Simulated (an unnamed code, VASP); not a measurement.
# GaN in VASP and in the unnamed code

INCAR

```
PREC     = Accurate       # precision mode
ENCUT    = 520            # plane-wave cutoff, eV
EDIFF    = 1E-6           # SCF threshold, eV
ISMEAR   = 0              # smearing method
SIGMA    = 0.05           # smearing width, eV
LREAL    = F              # projectors in reciprocal space
LASPH    = T              # aspherical terms in the spheres
NELM     = 60             # most SCF steps
ALGO     = Normal         # electronic algorithm
ISIF     = 2              # what is computed and relaxed
LWAVE    = F              # write WAVECAR
LCHARG   = F              # write CHGCAR
GGA      = CA             # functional
NBANDS   = 46             # bands
```

The input KPOINTS:

```
regular mesh
0
Gamma
  10 10 3
```

The input POSCAR:

```
GaN
1.0
   -3.1799996605      0.0000000000      0.0000000000
   -1.5899998302     -2.7539604900      0.0000000000
   -1.5898408303     -0.9178950313     10.3320000000
Ga N
4 4
Direct
    0.0312802083      0.0312802083      0.9062500000
    0.1979302083      0.1979302083      0.4062500000
    0.6145885417      0.6145885417      0.1562500000
    0.4479385417      0.4479385417      0.6562500000
    0.3020864583      0.3020864583      0.0937500000
    0.1354364583      0.1354364583      0.5937500000
    0.5520947917      0.5520947917      0.3437500000
    0.3854447917      0.3854447917      0.8437500000
```

Input for the unnamed code:

```yaml
crystal:
  lattice:
    - [-3.1799996605, 0.0, 0.0]
    - [-1.5899998302, -2.75396049, 0.0]
    - [-1.5898408303, -0.9178950313, 10.332]
  atoms:
    - { symbol: Ga, position: [0.0312802083, 0.0312802083, 0.90625] }
    - { symbol: Ga, position: [0.1979302083, 0.1979302083, 0.40625] }
    - { symbol: Ga, position: [0.6145885417, 0.6145885417, 0.15625] }
    - { symbol: Ga, position: [0.4479385417, 0.4479385417, 0.65625] }
    - { symbol: "N", position: [0.3020864583, 0.3020864583, 0.09375] }
    - { symbol: "N", position: [0.1354364583, 0.1354364583, 0.59375] }
    - { symbol: "N", position: [0.5520947917, 0.5520947917, 0.34375] }
    - { symbol: "N", position: [0.3854447917, 0.3854447917, 0.84375] }
basis:
  ecutwfc: 420
kpoints:
  mp_grid: { grid: [10, 10, 3] }
hamiltonian:
  xc: lda
scf:
  occupations: { method: gaussian, width: 0.05 }
output:
  forces: true
  stress: true
  eigenvalues: true
```

Alike in both runs: task single point; functional LDA; k mesh 10 × 10 × 3; occupations gaussian, width 0.05 eV; no spin polarisation.

|  | VASP | unnamed code |
| --- | --- | --- |
| version | VASP 6.6.1 | unnamed code |
| potentials or method | VASP PAW LDA potentials, release 64 (Ga_d, N), cutoff 520 eV | scalar-relativistic, plane waves, PAW |
| valence electrons in the cell | 72 | 72 |

```tsv
	VASP	unnamed code	unnamed code less VASP
gap on the k mesh at the Fermi level (eV)	0.82	0.81	-0.015
least direct gap on the mesh (eV)	0.82	0.81	-0.016
pressure (GPa)	-3.9	-4.9	-0.95
traceless stress, the component that is largest in VASP (GPa)	8.90	9.04	+0.141
rms of the force components (eV/Å)	0.268	0.272	+0.0042
```

LDA's correlation is that of Perdew and Zunger in VASP and of Perdew and Wang (1992) in the unnamed code. Atom by atom the forces differ by 0.011 eV/Å (rms over components).

Time and hardware:

|  | VASP | unnamed code |
| --- | --- | --- |
| wall time | not given | 18 s |
| run on | 1 core | 2 threads |
| processor | AMD EPYC 7571 | Arm Neoverse V1 |
| launch command | `mpirun -np 1 vasp_std > vasp.out` | `dft run input.yaml --threads 2 --pin off --max-ram 5120MiB --backend cpu --events-out ev --progress --plain --runs-dir out` |

Each time is that of a single run on a host shared with other jobs, which can slow it. A time includes anything else that the run computed. The unnamed code was a development build. These times show the scale of the cost.
